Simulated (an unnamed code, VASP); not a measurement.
## One calculation of HfB2, two programs

```xyz
3
Lattice="3.1400 0.0000 0.0000 -1.5700 2.7193 0.0000 0.0000 0.0000 3.4800" Properties=species:S:1:pos:R:3 pbc="T T T"
Hf    0.0000    0.0000    0.0000
B     1.5700    0.9064    1.7400
B     0.0000    1.8129    1.7400
```

Alike in both runs: task single point; functional PBE-based global hybrid with a share of 0.5 of exact exchange; k mesh 6 × 6 × 5; occupations fermi-dirac, width 0.05 eV; no spin polarisation.

|  | VASP | unnamed code |
| --- | --- | --- |
| version | VASP 6.6.1 | unnamed code |
| potentials or method | VASP PAW PBE potentials, release 64 (Hf_pv, B) | unnamed-code PAW |
| plane-wave cutoff (eV) | 520 | 420 |
| valence electrons in the cell | 16 | 32 |

VASP gave:

- gap on the k mesh at the Fermi level (eV): none
- pressure (GPa): -7.3
- traceless stress, the component that is largest in VASP (GPa): -2.06

**Question.** Which values does the unnamed code return?

**Answer.** gap on the k mesh at the Fermi level (eV): none; pressure (GPa): -3.2; traceless stress, the component that is largest in VASP (GPa): -1.45.

VASP's potentials were made for PBE, not for PBE-based global hybrid. A gap of «none» marks a metal or a gap that the smearing closes. One of these differences is far larger than is usual between the two programs; its cause wasn't traced. With one functional, cell and mesh, what is left measures potentials, basis and numerics. VASP's potentials hold 16 valence electrons a cell and the unnamed code's 32, so a difference there can come from the potentials and not from the codes.

The k mesh is coarse, so the values compare programs but aren't converged. Spin-orbit coupling is off throughout.

Run times:

|  | VASP | unnamed code |
| --- | --- | --- |
| wall time | not given | 17 s |
| run on | 1 core | 2 threads |
| processor | AMD EPYC 7R43 (Zen 3) | Intel Xeon 6975P-C (Granite Rapids) |
| launch command | `mpirun -np 1 vasp_std > vasp.out` | `dft run input.yaml --threads 2 --pin off --max-ram 5632MiB --backend cpu --events-out ev --progress --plain --runs-dir out` |

Each time is that of a single run on a shared host, so it is rough. A time includes anything else that the run computed. The unnamed code was a development build. These times show the scale of the cost.
